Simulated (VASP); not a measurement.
# PtSe2 in VASP: a series of runs, part 2 of 2

VASP 6.6.1. The steps go on from the part before.

## 3. Single point, r2SCAN

The input, POSCAR:

```
PtSe2
1.0
    3.7027862657      0.0000000000      0.0000000000
   -1.8513931328      3.2067069709      0.0000000000
    0.0000000000      0.0000000000     30.0620632936
Pt Se
1 2
Direct
    0.0000000000      0.0000000000      0.2993806484
    0.3333333333      0.6666666667      0.3432360073
    0.6666666667      0.3333333333      0.2555252894
```

The input, INCAR.step1:

```
PREC = Accurate ; ENCUT = 520
ISMEAR = 0 ; SIGMA = 0.01
LREAL = F ; LASPH = T
NELM = 100 ; LDIPOL = T
IDIPOL = 3 ; DIPOL = 0.5 0.5 0.299
NBANDS = 18 ; GGA = PE
ALGO = Normal ; EDIFF = 1E-4
LWAVE = T ; LCHARG = F
```

The input, INCAR.step2:

```
PREC = Accurate ; ENCUT = 520
EDIFF = 1E-6 ; ISMEAR = 0
SIGMA = 0.01 ; LREAL = F
LASPH = T ; NELM = 100
ALGO = Normal ; ISIF = 2
LWAVE = F ; LCHARG = F
LDIPOL = T ; IDIPOL = 3
DIPOL = 0.5 0.5 0.299 ; METAGGA = R2SCAN
LMIXTAU = T ; NBANDS = 18
ISTART = 1
```

The input, KPOINTS:

```
Automatic mesh
0
Gamma
  12 12 1
```

Potentials or basis: VASP PAW PBE potentials, release 64 (Pt, Se).

Started as:

```bash
cat potpaw_PBE.64/Pt/POTCAR potpaw_PBE.64/Se/POTCAR > POTCAR
cp INCAR.step1 INCAR
mpirun -np 1 vasp_std > vasp.out
cp INCAR.step2 INCAR
mpirun -np 1 vasp_std > vasp.out
```

OUTCAR:

```text
PREC = Accurate
   ENCUT = 520
   EDIFF = 1E-6
   ISMEAR = 0
   LREAL = F
   LASPH = T
   NELM = 100
   ISIF = 2
   METAGGA = R2SCAN
   ISTART = 1

 ion  position               nearest neighbor table
   1  0.000  0.000  0.299-   2 2.51   2 2.51   2 2.51   3 2.51   3 2.51   3 2.51
   2  0.333  0.667  0.343-   1 2.51   1 2.51   1 2.51
   3  0.667  0.333  0.256-   1 2.51   1 2.51   1 2.51

  LATTYP: Found a hexagonal cell.
 ALAT       =     3.7027862657
 C/A-ratio  =     8.1187681752

  Lattice vectors:

 A1 = (   3.7027862657,   0.0000000000,   0.0000000000)
 A2 = (  -1.8513931328,   3.2067069709,   0.0000000000)
 A3 = (   0.0000000000,   0.0000000000,  30.0620632936)

Analysis of symmetry for initial positions (statically):
=====================================================================
 Subroutine PRICEL returns:
 Original cell was already a primitive cell.

 Routine SETGRP: Setting up the symmetry group for a
 hexagonal supercell.

 Subroutine GETGRP returns: Found 12 space group operations
 (whereof  6 operations were pure point group operations)
 out of a pool of 24 trial point group operations.

[... 166 lines left out ...]
 cond. band min:      -2.4696732113   @ k =   0.2500   0.0000   0.0000
 fundamental gap:      1.6034611867
 Fermi energy:        -4.0286051566

 k-point     1 :       0.0000    0.0000    0.0000
  band No.  band energies     occupation
      1     -18.6665      2.00000
      2     -16.7859      2.00000
      3      -9.4159      2.00000
      4      -9.3785      2.00000
      5      -9.3785      2.00000
      6      -7.1009      2.00000
[... 376 lines left out ...]
      5      -9.1581      2.00000
      6      -7.6601      2.00000
[... 10 lines left out ...]
     17       5.4904      0.00000
     18       5.6546      0.00000

------------------------ aborting loop because EDIFF is reached ----------------------------------------

 vacuum level on the upper side and lower side of the slab       (xc-potential included)        -0.004        -0.004

  FORCE on cell =-STRESS in cart. coord.  units (eV):
  Direction    XX          YY          ZZ          XY          YZ          ZX
  --------------------------------------------------------------------------------------
  -------------------------------------------------------------------------------------
  Total        0.0269371      0.0269371      0.0083191      0.0000000      0.0000000      0.0000000
  in kB        0.1209081      0.1209081      0.0373403      0.0000000      0.0000000      0.0000000
  external PRESSURE =       0.0930522 kB  Pullay stress =       0.0000000 kB

 VOLUME and BASIS-vectors are now :
 -----------------------------------------------------------------------------
  energy-cutoff  :      520.00
  volume of cell :      356.95
      direct lattice vectors                 reciprocal lattice vectors
     3.702786266  0.000000000  0.000000000     0.270066898  0.155923196  0.000000000
    -1.851393133  3.206706971  0.000000000     0.000000000  0.311846392  0.000000000
     0.000000000  0.000000000 30.062063294     0.000000000  0.000000000  0.033264516

 POSITION                                       TOTAL-FORCE (eV/Angst)
 -----------------------------------------------------------------------------------
      0.00000      0.00000      9.00000        -0.000000      0.000000     -0.000000
     -0.00000      2.13780     10.31838         0.000000     -0.000000      0.009190
      1.85139      1.06890      7.68162        -0.000000      0.000000     -0.009190
 -----------------------------------------------------------------------------------
    total drift:                               -0.000000      0.000000      0.000033

  FREE ENERGIE OF THE ION-ELECTRON SYSTEM (eV)
  ---------------------------------------------------
  free  energy   TOTEN  =       -81.4430812747 eV

  energy  without entropy=      -81.4430812747  energy(sigma->0) =      -81.44308127

 vacuum level on the upper side and lower side of the slab         1.890         1.890
```

OSZICAR.step1:

```text
N       E                     dE             d eps       ncg     rms          rms(c)
DAV:   1     0.172067629168E+03    0.17207E+03   -0.66959E+03   684   0.851E+02
DAV:   2     0.555274628960E+01   -0.16651E+03   -0.15530E+03  1082   0.151E+02
DAV:   3    -0.147824817952E+02   -0.20335E+02   -0.20177E+02   860   0.668E+01
DAV:   4    -0.151308079096E+02   -0.34833E+00   -0.34774E+00   916   0.102E+01
DAV:   5    -0.151366002771E+02   -0.57924E-02   -0.57916E-02   978   0.123E+00    0.125E+01
DAV:   6    -0.144858903102E+02    0.65071E+00   -0.46899E+00   754   0.188E+01    0.690E+00
DAV:   7    -0.143438829544E+02    0.14201E+00   -0.14163E+00   750   0.109E+01    0.317E+00
DAV:   8    -0.142865881529E+02    0.57295E-01   -0.11622E-01   880   0.329E+00    0.690E-01
DAV:   9    -0.142835876818E+02    0.30005E-02   -0.28651E-02   906   0.129E+00    0.212E-01
DAV:  10    -0.142837039520E+02   -0.11627E-03   -0.13072E-03   898   0.237E-01    0.205E-01
DAV:  11    -0.142838960049E+02   -0.19205E-03   -0.20612E-04   826   0.121E-01    0.198E-01
DAV:  12    -0.142846746629E+02   -0.77866E-03   -0.26317E-03   846   0.281E-01    0.408E-01
DAV:  13    -0.142840082470E+02    0.66642E-03   -0.78591E-04   784   0.140E-01    0.194E-01
DAV:  14    -0.142838901315E+02    0.11812E-03   -0.14470E-04   730   0.606E-02    0.109E-01
DAV:  15    -0.142838747981E+02    0.15333E-04   -0.24919E-05   574   0.274E-02
   1 F= -.14283875E+02 E0= -.14283875E+02  d E =-.993672E-21
```

It took 14 min on 1 thread of Intel Xeon 8259CL, shared host; peak memory 0.53 GiB.

What came out:

```
Free energy            : -81.4431 eV
Largest force          : 0.009 eV/Å
Band gap on the k mesh : 1.60 eV (least direct gap 1.88 eV)
```

Forces on the atoms (eV/Å):
```
Pt   0.000  0.000  0.000
Se   0.000  0.000  0.009
Se   0.000  0.000 -0.009
```

Caveat: the PAW data sets were made with another functional, which shifts forces and pressure a little; spin-orbit coupling is left out, which moves the levels of the heavy elements.
